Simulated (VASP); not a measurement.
Wanted: the native input for a VASP 6.6.1 run.

```
Task                   : relaxation of cell and atoms
Functional             : PBE
Potentials or basis    : VASP PAW PBE potentials, release 64 (Sr_sv, B, Bi_d)
Cutoff                 : 600 eV
k mesh                 : 8 × 8 × 8
Occupations            : gaussian, width 0.1 eV
Spin                   : no spin polarisation
Dipole correction      : no
Further INCAR settings : ALGO = Fast; EDIFF = 1e-06; IBRION = 2; EDIFFG = -0.01; NSW = 100; ISIF = 3
```

The structure of Sr3BiB lies in POSCAR:

```
Sr3BiB
1.0
    5.5196070133      0.0000000000      0.0000000000
    0.0000000000      5.5196070133      0.0000000000
    0.0000000000      0.0000000000      5.5196070133
Sr B Bi
3 1 1
Direct
    0.5000000000      0.0000000000      0.0000000000
    0.0000000000      0.5000000000      0.0000000000
    0.0000000000      0.0000000000      0.5000000000
    0.0000000000      0.0000000000      0.0000000000
    0.5000000000      0.5000000000      0.5000000000
```

These files were run (other wordings do the same):

INCAR

```
SYSTEM = Sr3BiB
  ALGO = Fast
  EDIFF = 1E-6
  EDIFFG = -0.01
  ENCUT = 600
  GGA = PE
  IBRION = 2
  ISIF = 3
  ISMEAR = 0
  LASPH = .True.
  LCHARG = .False.
  LREAL = .False.
  LWAVE = .False.
  NELM = 100
  NSW = 100
  PREC = Accurate
  SIGMA = 0.1
```

KPOINTS

```
k-points
0
Gamma
  8 8 8
  0 0 0
```

Potentials or basis: VASP PAW PBE potentials, release 64 (Sr_sv, B, Bi_d).

Launch:

```sh
$ cat potpaw_PBE.64/Sr_sv/POTCAR potpaw_PBE.64/B/POTCAR potpaw_PBE.64/Bi_d/POTCAR > POTCAR
$ mpirun -np 1 vasp_std > vasp.out
```

Results of the run:

The relaxed volume is 33.71 Å³/atom. The relaxed cell is a = 5.524 Å, b = 5.524 Å, c = 5.524 Å, α = 90.00°, β = 90.00°, γ = 90.00°, the space group after relaxing (to 0.1 Å) is Pm-3m (No. 221) and the energy gained by relaxing is 0.0 meV/atom. The ionic steps are 2. The pressure after relaxing is 0.0 GPa and the band gap on the k mesh is zero (bands 24 and 25 overlap by 2.00 eV).

Caveat: spin-orbit coupling is left out, which moves the levels of the heavy elements.

Wall time 15 min on 1 thread of Intel(R) Xeon(R) Platinum 8375C CPU @ 2.90GHz (Ice Lake), on a shared host, peak memory 0.47 GiB.
